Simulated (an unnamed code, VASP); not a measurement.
WS2: VASP beside the unnamed code

```
W S
1.0
     1.58589    0.91561    6.23747
    -1.58589    0.91561    6.23747
     0.00000   -1.83122    6.23747
W S
1 2
Direct
  0.99999 0.99999 0.99999
  0.41680 0.41680 0.41680
  0.24988 0.24988 0.24988
```

Alike in both runs: task single point; functional LDA; k mesh 10 × 10 × 10; no spin polarisation.

```csv
,VASP,unnamed code
version,VASP 6.6.1,unnamed code
potentials or method,"VASP PAW LDA potentials, release 64 (W_sv, S)","plane waves, PAW"
plane-wave cutoff (eV),520,420
occupations,"gaussian, width 0.01 eV",fixed
valence electrons in the cell,26,26
```

```tsv
	VASP	unnamed code	unnamed code less VASP
gap on the k mesh at the Fermi level (eV)	1.06	1.05	-0.010
pressure (GPa)	-4.4	-4.7	-0.35
traceless stress, the component that is largest in VASP (GPa)	0.93	0.93	+0.002
rms of the force components (eV/Å)	0.118	0.139	+0.0216
```

LDA's correlation is that of Perdew and Zunger in VASP and of Perdew and Wang (1992) in the unnamed code. Atom by atom the forces differ by 0.022 eV/Å (rms over components).

Neither program's run includes spin-orbit coupling.

How long it took:

- unnamed code: 15 s of wall time on 2 threads of an Arm Neoverse N1, started by `dft run input.yaml --threads 2 --pin off --max-ram 2211MiB --backend cpu --events-out ev --progress --plain --runs-dir out`.

Each time is that of a single run on a shared host, so it is rough. A time includes anything else that the run computed. The unnamed code was a development build.
